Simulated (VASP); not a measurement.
# Te2Mo in VASP: further runs, part 3 of 3

VASP 6.6.1.

**5. Single point, PBE+D3(BJ)**

This run uses another cell than the first one.

INCAR reads:

```
PREC = Accurate
ENCUT = 400
EDIFF = 1E-6
ISMEAR = 0
SIGMA = 0.02
LREAL = F
LASPH = T
NELM = 120
ALGO = Normal
ISIF = 2
LWAVE = F
LCHARG = F
LDIPOL = T
IDIPOL = 3
DIPOL = 0.5 0.5 0.500
GGA = PE
IVDW = 12
NBANDS = 20
GGA_COMPAT = F
NELMDL = -8
```

KPOINTS reads:

```
regular mesh
0
Gamma
  9 9 1
```

POSCAR reads:

```
Te2Mo
1.0
    3.7150000000      0.0000000000      0.0000000000
   -1.8575000000      3.2172843751      0.0000000000
    0.0000000000      0.0000000000     32.0000000000
Mo Te
1 2
Direct
    0.0000000000      0.0000000000      0.5000000000
    0.3333333333      0.6666666667      0.5567656250
    0.3333333333      0.6666666667      0.4432343750
```

Potentials or basis: VASP PAW PBE potentials, release 64 (Mo_sv, Te).

Command:

```sh
cat potpaw_PBE.64/Mo_sv/POTCAR potpaw_PBE.64/Te/POTCAR > POTCAR
mpirun -np 1 vasp_std > vasp.out
```

OUTCAR:

```text
PREC = Accurate
   ENCUT = 400
   EDIFF = 1E-6
   ISMEAR = 0
   LREAL = F
   LASPH = T
   NELM = 120
   ISIF = 2
   GGA = PE
   IVDW = 12
   NELMDL = -8
 IVDW          = 12

 ion  position               nearest neighbor table
   1  0.000  0.000  0.500-   2 2.81   3 2.81   2 2.81   3 2.81   2 2.81   3 2.81
   2  0.333  0.667  0.557-   1 2.81   1 2.81   1 2.81   3 3.63
   3  0.333  0.667  0.443-   1 2.81   1 2.81   1 2.81   2 3.63

  LATTYP: Found a hexagonal cell.
 ALAT       =     3.7150000000
 C/A-ratio  =     8.6137281292

  Lattice vectors:

 A1 = (   3.7150000000,   0.0000000000,   0.0000000000)
 A2 = (  -1.8575000000,   3.2172843751,   0.0000000000)
 A3 = (   0.0000000000,   0.0000000000,  32.0000000000)

Analysis of symmetry for initial positions (statically):
=====================================================================
 Subroutine PRICEL returns:
 Original cell was already a primitive cell.

 Routine SETGRP: Setting up the symmetry group for a
 hexagonal supercell.

 Subroutine GETGRP returns: Found 12 space group operations
 (whereof 12 operations were pure point group operations)
 out of a pool of 24 trial point group operations.

The static configuration has the point symmetry D_3h.

Analysis of symmetry for dynamics (positions and initial velocities):
=====================================================================
 Subroutine PRICEL returns:
 Original cell was already a primitive cell.

 Routine SETGRP: Setting up the symmetry group for a
 hexagonal supercell.

 Subroutine GETGRP returns: Found 12 space group operations
 (whereof 12 operations were pure point group operations)
 out of a pool of 24 trial point group operations.

The dynamic configuration has the point symmetry D_3h.

 Subroutine INISYM returns: Found 12 space group operations
 (whereof 12 operations are pure point group operations),
 and found     1 'primitive' translations

----------------------------------------------------------------------------------------
[... 107 lines left out ...]
   GGA     = PE    functional components
   LHFCALC =     F    Hartree Fock is set to
   AEXX    =    0.0000 exact exchange contribution
   IVDW    =    12    specifies the selected vdW correction
   LEPSILON=     F    determine dielectric tensor
   LRPA    =     F    only Hartree local field effects (RPA)
 non-spin polarized calculation
 Gauss-broadening in eV      SIGMA  =   0.02
  energy-cutoff  :      400.00
  volume of cell :      382.47
 maximum number of plane-waves:      7018
   NGX = 13   NGY = 13   NGZ =105

 dipolmoment           0.000000      0.000000      0.000000 electrons x Angstroem

 number of electron      26.0000013 magnetization

 dipolmoment           0.000000      0.000000     -0.000000 electrons x Angstroem

 Free energy of the ion-electron system (eV)
  ---------------------------------------------------
  ext. energy  EPLUGINS =         0.00000000
  ---------------------------------------------------
  free energy    TOTEN  =       -17.84348801 eV

  energy without entropy =      -17.84348801  energy(sigma->0) =      -17.84348801

 E-fermi :  -2.1874     XC(G=0):  -2.5397

 val. band max:       -2.4320004400   @ k =   0.3333   0.3333   0.0000
 cond. band min:      -1.6037977360   @ k =   0.3333   0.3333   0.0000
 fundamental gap:      0.8282027040
 Fermi energy:        -2.1873687338

 k-point     1 :       0.0000    0.0000    0.0000
  band No.  band energies     occupation
      1     -63.2458      2.00000
      2     -37.3115      2.00000
      3     -37.2966      2.00000
      4     -37.2966      2.00000
      5     -14.4218      2.00000
      6     -13.5562      2.00000
[... 265 lines left out ...]
     19       2.6238      0.00000
     20       4.8301      0.00000

------------------------ aborting loop because EDIFF is reached ----------------------------------------

 vacuum level on the upper side and lower side of the slab       (xc-potential included)        -0.006        -0.006

 Edisp (eV)   -1.06788

 E8    (eV) :    -0.5211

  FORCE on cell =-STRESS in cart. coord.  units (eV):
  Direction    XX          YY          ZZ          XY          YZ          ZX
  --------------------------------------------------------------------------------------
  -------------------------------------------------------------------------------------
  Total      -4.86744    -4.86744    -3.24285     0.00000     0.00000     0.00000
  in kB     -20.38979   -20.38979   -13.58438     0.00000     0.00000     0.00000
  external pressure =      -18.12 kB  Pullay stress =        0.00 kB

 VOLUME and BASIS-vectors are now :
 -----------------------------------------------------------------------------
  energy-cutoff  :      400.00
  volume of cell :      382.47
      direct lattice vectors                 reciprocal lattice vectors
     3.715000000  0.000000000  0.000000000     0.269179004  0.155410570  0.000000000
    -1.857500000  3.217284375  0.000000000     0.000000000  0.310821141  0.000000000
     0.000000000  0.000000000 32.000000000     0.000000000  0.000000000  0.031250000

 POSITION                                       TOTAL-FORCE (eV/Angst)
 -----------------------------------------------------------------------------------
      0.00000      0.00000     16.00000         0.000000     -0.000000      0.000000
     -0.00000      2.14486     17.81650        -0.000000      0.000000     -0.862262
     -0.00000      2.14486     14.18350        -0.000000      0.000000      0.862262
 -----------------------------------------------------------------------------------
    total drift:                                0.000000     -0.000000     -0.000000

  FREE ENERGIE OF THE ION-ELECTRON SYSTEM (eV)
  ---------------------------------------------------
  free  energy   TOTEN  =       -18.9113673535 eV

  energy  without entropy=      -18.9113673535  energy(sigma->0) =      -18.91136735

 vacuum level on the upper side and lower side of the slab         2.529         2.529
```

Run time: 2.2 min. Hardware: 1 thread of Intel Xeon 8481C, shared host; peak memory 0.36 GiB.

Results:

| Quantity | Value |
| --- | --- |
| Free energy | -18.9114 eV |
| Largest force | 0.862 eV/Å |
| Band gap on the k mesh | 0.83 eV |
| Dispersion energy per atom | -0.356 eV |

Forces in eV/Å, atoms in the order of the input:
```
Mo   0.000  0.000  0.000
Te   0.000  0.000 -0.862
Te   0.000  0.000  0.862
```

Levels at points of the mesh, in eV from the valence-band top:
```
           k point  band 9  band 10  band 11  band 12  band 13  band 14  band 15  band 16  band 17  band 18
(0.00, 0.00, 0.00)   -1.63    -1.33    -0.92    -0.92    -0.17     2.59     2.59     2.82     2.82     4.18
```

Caveat: spin-orbit coupling is left out, which moves the levels of the heavy elements.

**6. Single point, PBE+D3(BJ)**

This run uses another cell than the first one.

INCAR reads:

```
ALGO     = Normal         # electronic algorithm
DIPOL    = 0.5 0.5 0.500
EDIFF    = 1E-6           # SCF threshold, eV
ENCUT    = 400            # plane-wave cutoff, eV
GGA      = PE             # functional
GGA_COMPAT= False        
IDIPOL   = 3            
ISIF     = 2              # what is computed and relaxed
ISMEAR   = 0              # smearing method
IVDW     = 12             # dispersion correction
LASPH    = True           # aspherical terms in the spheres
LCHARG   = False          # write CHGCAR
LDIPOL   = True         
LREAL    = False          # projectors in reciprocal space
LWAVE    = False          # write WAVECAR
NBANDS   = 20             # bands
NELM     = 120            # most SCF steps
NELMDL   = -8           
PREC     = Accurate       # precision mode
SIGMA    = 0.02           # smearing width, eV
```

KPOINTS reads:

```
k-points
0
Gamma
  9 9 1
```

POSCAR reads:

```
Te2Mo
1.0
    3.7150000000      0.0000000000      0.0000000000
   -1.8575000000      3.2172843751      0.0000000000
    0.0000000000      0.0000000000     32.0000000000
Mo Te
1 2
Direct
    0.0000000000      0.0000000000      0.5000000000
    0.3333333333      0.6666666667      0.5597187500
    0.3333333333      0.6666666667      0.4402812500
```

Potentials or basis: VASP PAW PBE potentials, release 64 (Mo_sv, Te).

Command:

```sh
cat potpaw_PBE.64/Mo_sv/POTCAR potpaw_PBE.64/Te/POTCAR > POTCAR
mpirun -np 1 vasp_std > vasp.out
```

It took 2 min on 1 thread of Intel Xeon 8481C, shared host; peak memory 0.36 GiB.

Results (log left out):

```yaml
Free_energy: -18.8108 eV
Largest_force: 1.745 eV/Å
Band_gap_on_the_k_mesh: 0.89 eV
Dispersion_energy_per_atom: -0.400 eV
```

Forces in eV/Å, atoms in the order of the input:
```
Mo   0.000  0.000  0.000
Te   0.000  0.000 -1.745
Te   0.000  0.000  1.745
```

Levels at points of the mesh, in eV from the valence-band top:
```csv
k point,band 11,band 12,band 13,band 14,band 15,band 16
"(0.00, 0.00, 0.00)",-0.79,-0.79,-0.39,2.43,2.43,2.57
```

Caveat: spin-orbit coupling is left out, which moves the levels of the heavy elements.

**7. Overview**

```tsv
cell	gap on the mesh (eV)	largest force (eV/Å)
a = 3.364, b = 3.364, c = 32.000 Å, angles 90.0, 90.0, 120.0°, 3 atoms, atomic positions A	1.40	2.59
a = 3.294, b = 3.294, c = 32.000 Å, angles 90.0, 90.0, 120.0°, 3 atoms, atomic positions B	0.68	0.10
a = 3.294, b = 3.294, c = 32.000 Å, angles 90.0, 90.0, 120.0°, 3 atoms, atomic positions C	0.50	0.70
a = 3.715, b = 3.715, c = 32.000 Å, angles 90.0, 90.0, 120.0°, 3 atoms, atomic positions D	0.83	0.86
a = 3.715, b = 3.715, c = 32.000 Å, angles 90.0, 90.0, 120.0°, 3 atoms, atomic positions B	0.89	1.75
```

Alike in all rows: task single point; level PBE+D3(BJ); potentials or basis VASP PAW PBE potentials, release 64 (Mo_sv, Te); no spin polarisation; k mesh 9 × 9 × 1; cutoff (eV) 400; smearing gaussian 0.02 eV.

Caveats: spin-orbit coupling is left out, which moves the levels of the heavy elements.

Absolute energies hang on the potentials; compare differences alone.
